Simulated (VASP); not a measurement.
# TeWSe in VASP: single point with PBEsol

Aim: the single point of TeWSe with PBEsol.

Everything below comes from runs of VASP 6.6.1. Logs are shortened: lines on timing, memory, paths and dates and some standing lists are left out, and cuts for length are marked.

### Step 1. The cell of the first run

The cell holds a slab with vacuum, 3 atoms: a = 3.303 Å, b = 3.303 Å, c = 25.040 Å, α = 90.00°, β = 90.00°, γ = 120.00°.

### Step 2. Single point, PBEsol

Contents of INCAR:

```
PREC = Accurate
ENCUT = 400
EDIFF = 1E-6
ISMEAR = 0
SIGMA = 0.04
LREAL = False
LASPH = True
NELM = 120
ALGO = Normal
ISIF = 2
LWAVE = False
LCHARG = True
LDIPOL = True
IDIPOL = 3
DIPOL = 0.5 0.5 0.626
GGA = PS
LELF = True
LVHAR = True
LVACPOTAV = True
NBANDS = 20
GGA_COMPAT = False
NELMDL = -8
```

Contents of KPOINTS:

```
regular mesh
0
Gamma
  12 12 1
```

Contents of POSCAR:

```
TeWSe
1.0
    3.3033699307      0.0000000000      0.0000000000
   -1.6516849654      2.8608022781      0.0000000000
    0.0000000000      0.0000000000     25.0400000000
Se W Te
1 1 1
Direct
    0.0000000000      0.0000000000      0.5567467225
    0.3333333333      0.6666666667      0.6223744955
    0.0000000000      0.0000000000      0.6982013454
```

Potentials or basis: VASP PAW PBE potentials, release 64 (Se, W_sv, Te).

Started as:

```
> cat potpaw_PBE.64/Se/POTCAR potpaw_PBE.64/W_sv/POTCAR potpaw_PBE.64/Te/POTCAR > POTCAR
> mpirun -np 1 vasp_std > vasp.out
```

OUTCAR:

```text
PREC = Accurate
   ENCUT = 400
   EDIFF = 1E-6
   ISMEAR = 0
   LREAL = False
   LASPH = True
   NELM = 120
   ISIF = 2
   GGA = PS
   NELMDL = -8

 ion  position               nearest neighbor table
   1  0.000  0.000  0.557-   2 2.52   2 2.52   2 2.52
   2  0.333  0.667  0.622-   1 2.52   1 2.52   1 2.52   3 2.69   3 2.69   3 2.69
   3  0.000  0.000  0.698-   2 2.69   2 2.69   2 2.69

  LATTYP: Found a hexagonal cell.
 ALAT       =     3.3033699307
 C/A-ratio  =     7.5801380182

  Lattice vectors:

 A1 = (   3.3033699307,   0.0000000000,   0.0000000000)
 A2 = (  -1.6516849654,   2.8608022781,   0.0000000000)
 A3 = (   0.0000000000,   0.0000000000,  25.0400000000)

Analysis of symmetry for initial positions (statically):
=====================================================================
 Subroutine PRICEL returns:
 Original cell was already a primitive cell.

 Routine SETGRP: Setting up the symmetry group for a
 hexagonal supercell.

 Subroutine GETGRP returns: Found  6 space group operations
 (whereof  6 operations were pure point group operations)
 out of a pool of 24 trial point group operations.

The static configuration has the point symmetry C_3v.

Analysis of symmetry for dynamics (positions and initial velocities):
=====================================================================
 Subroutine PRICEL returns:
 Original cell was already a primitive cell.

 Routine SETGRP: Setting up the symmetry group for a
 hexagonal supercell.

 Subroutine GETGRP returns: Found  6 space group operations
 (whereof  6 operations were pure point group operations)
 out of a pool of 24 trial point group operations.

The dynamic configuration has the point symmetry C_3v.

 Subroutine INISYM returns: Found  6 space group operations
 (whereof  6 operations are pure point group operations),
 and found     1 'primitive' translations

----------------------------------------------------------------------------------------

                                     Primitive cell

  volume of cell :     236.6352

  direct lattice vectors                    reciprocal lattice vectors
     3.303369931  0.000000000  0.000000000     0.302721167  0.174776147  0.000000000
    -1.651684965  2.860802278  0.000000000     0.000000000  0.349552294  0.000000000
     0.000000000  0.000000000 25.040000000     0.000000000  0.000000000  0.039936102

  length of vectors
     3.303369931  3.303369931 25.040000000     0.349552294  0.349552294  0.039936102

  position of ions in fractional coordinates (direct lattice)
     0.000000000  0.000000000  0.556746723
     0.333333333  0.666666667  0.622374495
     0.000000000  0.000000000  0.698201345

  ion indices of the primitive-cell ions
   primitive index   ion index
                 1           1
                 2           2
                 3           3

----------------------------------------------------------------------------------------

 KPOINTS: regular mesh

Automatic generation of k-mesh.
 Grid dimensions read from file:
 generate k-points for:   12   12    1

 Generating k-lattice:

  Cartesian coordinates                     Fractional coordinates (reciprocal lattice)
     0.025226764  0.014564679  0.000000000     0.083333333 -0.000000000  0.000000000
     0.000000000  0.029129358  0.000000000     0.000000000  0.083333333  0.000000000
     0.000000000  0.000000000  0.039936102     0.000000000  0.000000000  1.000000000

  Length of vectors
     0.029129358  0.029129358  0.039936102

  Shift w.r.t. Gamma in fractional coordinates (k-lattice)
     0.000000000  0.000000000  0.000000000

 Subroutine IBZKPT returns following result:
 ===========================================

 Found     19 irreducible k-points:

 Following reciprocal coordinates:
            Coordinates               Weight
  0.000000  0.000000  0.000000      1.000000
  0.083333 -0.000000  0.000000      6.000000
  0.166667 -0.000000  0.000000      6.000000
  0.250000 -0.000000  0.000000      6.000000
  0.333333 -0.000000  0.000000      6.000000
  0.416667  0.000000  0.000000      6.000000
[... 11 lines left out ...]
  0.333333  0.250000  0.000000     12.000000
  0.333333  0.333333  0.000000      2.000000
   k-points           NKPTS =     19   k-points in BZ     NKDIM =     19   number of bands    NBANDS=     20
   number of dos      NEDOS =    301   number of ions     NIONS =      3
   total plane-waves  NPLWV =  96768
   dimension x,y,z NGX =    24 NGY =   24 NGZ =  168
   dimension x,y,z NGXF=    48 NGYF=   48 NGZF=  336
   ions per type =               1   1   1
   NGX,Y,Z   is equivalent  to a cutoff of  12.08, 12.08, 11.15 a.u.
   NGXF,Y,Z  is equivalent  to a cutoff of  24.16, 24.16, 22.31 a.u.
 SYSTEM =  unknown system
   PREC   = accura    normal or accurate (medium, high low for compatibility)
   ISTART =      0    job   : 0-new  1-cont  2-samecut
   ICHARG =      2    charge: 1-file 2-atom 10-const
   ISPIN  =      1    spin polarized calculation?
   LNONCOLLINEAR =      F non collinear calculations
   LSORBIT =      F    spin-orbit coupling
   LASPH  =      T    aspherical Exc in radial PAW
   ENCUT  =  400.0 eV  29.40 Ry    5.42 a.u.   5.39  5.39 40.83*2*pi/ulx,y,z
   NELM   =    120;   NELMIN=  2; NELMDL= -8     # of ELM steps
   EDIFF  = 0.1E-05   stopping-criterion for ELM
   LREAL  =      F    real-space projection
   EDIFFG = 0.1E-04   stopping-criterion for IOM
   NSW    =      0    number of steps for IOM
   IBRION =     -1    ionic relax: 0-MD 1-quasi-New 2-CG
   NFREE  =      0    steps in history (QN), initial steepest desc. (CG)
   ISIF   =      2    stress and relaxation
   ISYM   =      2    0-nonsym 1-usesym 2-fastsym
   POTIM  = 0.5000    time-step for ionic-motion
   TEBEG  =    0.0;   TEEND  =   0.0 temperature during run
   PSTRESS=    0.0 pullay stress
   NELECT =      26.0000    total number of electrons
   NUPDOWN=      -1.0000    fix difference up-down
   EMIN   =  10.00;   EMAX   =-10.00  energy-range for DOS
   EFERMI =   0.00;   METHOD = LEGACY
   ISMEAR =     0;   SIGMA  =   0.04  broadening in eV -4-tet -1-fermi 0-gaus
   EFERMI_NEDOS =   21; number of points for ismear=-14 and -15
   IALGO  =     38    algorithm
   IMIX   =      4    mixing-type and parameters
     AMIX     =   0.40;   BMIX     =  1.00
     AMIX_MAG =   1.60;   BMIX_MAG =  1.00
  volume/ion in A,a.u.               =      78.88       532.30
  Fermi-wavevector in a.u.,A,eV,Ry     =   0.784102  1.481739  8.365089  0.614817
  Thomas-Fermi vector in A             =   1.888167
   LORBIT       =      0    0 simple, 1 ext, 2 COOP (PROOUT), +10 PAW based schemes
   GGA     = PS    functional components
   LHFCALC =     F    Hartree Fock is set to
   AEXX    =    0.0000 exact exchange contribution
   IVDW    =     0    specifies the selected vdW correction
   LEPSILON=     F    determine dielectric tensor
   LRPA    =     F    only Hartree local field effects (RPA)
 non-spin polarized calculation
 Gauss-broadening in eV      SIGMA  =   0.04
  energy-cutoff  :      400.00
  volume of cell :      236.64
 maximum number of plane-waves:      4353
 NGX is ok and might be reduce to    24
   NGX = 11   NGY = 11   NGZ = 81

 dipolmoment           0.000000      0.000000      0.000002 electrons x Angstroem

 number of electron      25.9999994 magnetization

 dipolmoment           0.000000      0.000000     -0.036237 electrons x Angstroem

 Free energy of the ion-electron system (eV)
  ---------------------------------------------------
  ext. energy  EPLUGINS =         0.00000000
  ---------------------------------------------------
  free energy    TOTEN  =       -21.99985426 eV

  energy without entropy =      -21.99985426  energy(sigma->0) =      -21.99985426

 E-fermi :  -1.2236     XC(G=0):  -3.4216

 val. band max:       -1.5744597183   @ k =   0.3333   0.3333   0.0000
 cond. band min:      -0.1179914394   @ k =   0.1667   0.1667   0.0000
 fundamental gap:      1.4564682789
 Fermi energy:        -1.2235616786

 k-point     1 :       0.0000    0.0000    0.0000
  band No.  band energies     occupation
      1     -75.2812      2.00000
      2     -39.5946      2.00000
      3     -39.4012      2.00000
      4     -39.4012      2.00000
      5     -15.9468      2.00000
      6     -14.5369      2.00000
[... 12 lines left out ...]
     19       3.2682      0.00000
     20       3.3848      0.00000

 k-point     2 :       0.0833   -0.0000    0.0000
  band No.  band energies     occupation
      1     -75.2806      2.00000
      2     -39.5917      2.00000
      3     -39.4164      2.00000
      4     -39.4048      2.00000
      5     -15.8422      2.00000
      6     -14.4533      2.00000
[... 12 lines left out ...]
     19       3.4784      0.00000
     20       3.5172      0.00000

 k-point     3 :       0.1667   -0.0000    0.0000
  band No.  band energies     occupation
      1     -75.2788      2.00000
      2     -39.5837      2.00000
      3     -39.4577      2.00000
      4     -39.4145      2.00000
      5     -15.5465      2.00000
      6     -14.2026      2.00000
[... 12 lines left out ...]
     19       3.8782      0.00000
     20       3.9011      0.00000

 k-point     4 :       0.2500   -0.0000    0.0000
  band No.  band energies     occupation
      1     -75.2763      2.00000
      2     -39.5726      2.00000
      3     -39.5135      2.00000
      4     -39.4278      2.00000
      5     -15.1174      2.00000
      6     -13.7861      2.00000
[... 12 lines left out ...]
     19       4.4080      0.00000
     20       4.5185      0.00000

 k-point     5 :       0.3333   -0.0000    0.0000
  band No.  band energies     occupation
      1     -75.2739      2.00000
      2     -39.5691      2.00000
      3     -39.5613      2.00000
      4     -39.4410      2.00000
      5     -14.6574      2.00000
      6     -13.2239      2.00000
[... 12 lines left out ...]
     19       4.5580      0.00000
     20       5.0396      0.00000

 k-point     6 :       0.4167    0.0000    0.0000
  band No.  band energies     occupation
      1     -75.2721      2.00000
      2     -39.6090      2.00000
      3     -39.5534      2.00000
      4     -39.4506      2.00000
      5     -14.2983      2.00000
      6     -12.6301      2.00000
[... 12 lines left out ...]
     19       4.6366      0.00000
     20       5.1357      0.00000

 k-point     7 :       0.5000   -0.0000    0.0000
  band No.  band energies     occupation
      1     -75.2714      2.00000
      2     -39.6236      2.00000
      3     -39.5505      2.00000
      4     -39.4542      2.00000
      5     -14.1610      2.00000
      6     -12.3370      2.00000
[... 12 lines left out ...]
     19       4.9293      0.00000
     20       5.3294      0.00000
[... 162 lines left out ...]
 k-point    15 :       0.3333    0.1667    0.0000
  band No.  band energies     occupation
      1     -75.2714      2.00000
      2     -39.5958      2.00000
      3     -39.5505      2.00000
      4     -39.4827      2.00000
      5     -14.1753      2.00000
      6     -12.4149      2.00000
[... 12 lines left out ...]
     19       5.3701      0.00000
     20       6.1202      0.00000

 k-point    16 :       0.4167    0.1667    0.0000
  band No.  band energies     occupation
      1     -75.2708      2.00000
      2     -39.6054      2.00000
      3     -39.5479      2.00000
      4     -39.4888      2.00000
      5     -14.0559      2.00000
      6     -12.1455      2.00000
[... 12 lines left out ...]
     19       5.6932      0.00000
     20       6.2790      0.00000

 k-point    17 :       0.2500    0.2500    0.0000
  band No.  band energies     occupation
      1     -75.2714      2.00000
      2     -39.5826      2.00000
      3     -39.5505      2.00000
      4     -39.4962      2.00000
      5     -14.1801      2.00000
      6     -12.4389      2.00000
[... 12 lines left out ...]
     19       5.4722      0.00000
     20       5.7242      0.00000

 k-point    18 :       0.3333    0.2500    0.0000
  band No.  band energies     occupation
      1     -75.2705      2.00000
      2     -39.5852      2.00000
      3     -39.5464      2.00000
      4     -39.5186      2.00000
      5     -13.9947      2.00000
      6     -12.0331      2.00000
[... 12 lines left out ...]
     19       5.0814      0.00000
     20       6.2515      0.00000

 k-point    19 :       0.3333    0.3333    0.0000
  band No.  band energies     occupation
      1     -75.2702      2.00000
      2     -39.5674      2.00000
      3     -39.5457      2.00000
      4     -39.5450      2.00000
      5     -13.9276      2.00000
      6     -11.8787      2.00000
[... 12 lines left out ...]
     19       4.5409      0.00000
     20       6.6183      0.00000

------------------------ aborting loop because EDIFF is reached ----------------------------------------

  FORCE on cell =-STRESS in cart. coord.  units (eV):
  Direction    XX          YY          ZZ          XY          YZ          ZX
  --------------------------------------------------------------------------------------
  -------------------------------------------------------------------------------------
  Total        2.1936916      2.1936916      0.4254961     -0.0000000      0.0000000     -0.0000000
  in kB       14.8527467     14.8527467      2.8808909     -0.0000000      0.0000000     -0.0000000
  external PRESSURE =      10.8621281 kB  Pullay stress =       0.0000000 kB

 VOLUME and BASIS-vectors are now :
 -----------------------------------------------------------------------------
  energy-cutoff  :      400.00
  volume of cell :      236.64
      direct lattice vectors                 reciprocal lattice vectors
     3.303369931  0.000000000  0.000000000     0.302721167  0.174776147  0.000000000
    -1.651684965  2.860802278  0.000000000     0.000000000  0.349552294  0.000000000
     0.000000000  0.000000000 25.040000000     0.000000000  0.000000000  0.039936102

 POSITION                                       TOTAL-FORCE (eV/Angst)
 -----------------------------------------------------------------------------------
      0.00000      0.00000     13.94094         0.000000     -0.000000     -0.150374
     -0.00000      1.90720     15.58426         0.000000     -0.000000      0.044011
      0.00000      0.00000     17.48296        -0.000000      0.000000      0.106363
 -----------------------------------------------------------------------------------
    total drift:                               -0.000000     -0.000000      0.000510

  FREE ENERGIE OF THE ION-ELECTRON SYSTEM (eV)
  ---------------------------------------------------
  free  energy   TOTEN  =       -21.9998542564 eV

  energy  without entropy=      -21.9998542564  energy(sigma->0) =      -21.99985426

 vacuum level on the upper side and lower side of the slab         3.027         3.721
```

Wall time 2.5 min (1 thread of Intel Xeon 8481C, shared host); peak memory 0.33 GiB.

What came out:

* Free energy: -21.9999 eV
* Largest force: 0.150 eV/Å
* Band gap on the k mesh: 1.46 eV (least direct gap 1.81 eV)

Forces on the atoms (eV/Å):
```
Se   0.000  0.000 -0.150
W    0.000  0.000  0.044
Te   0.000  0.000  0.106
```

Levels at points of the mesh, in eV from the valence-band top:
```tsv
k point	band 9	band 10	band 11	band 12	band 13	band 14	band 15	band 16	band 17	band 18
(0.00, 0.00, 0.00)	-2.00	-2.00	-0.57	-0.57	-0.49	3.23	3.23	3.96	4.20	4.20
(0.50, 0.00, 0.00)	-3.95	-2.64	-2.14	-0.96	-0.23	2.36	2.59	3.63	4.35	4.50
```

Caveat: the PAW data sets were made with another functional, which shifts forces and pressure a little; spin-orbit coupling is left out, which moves the levels of the heavy elements.
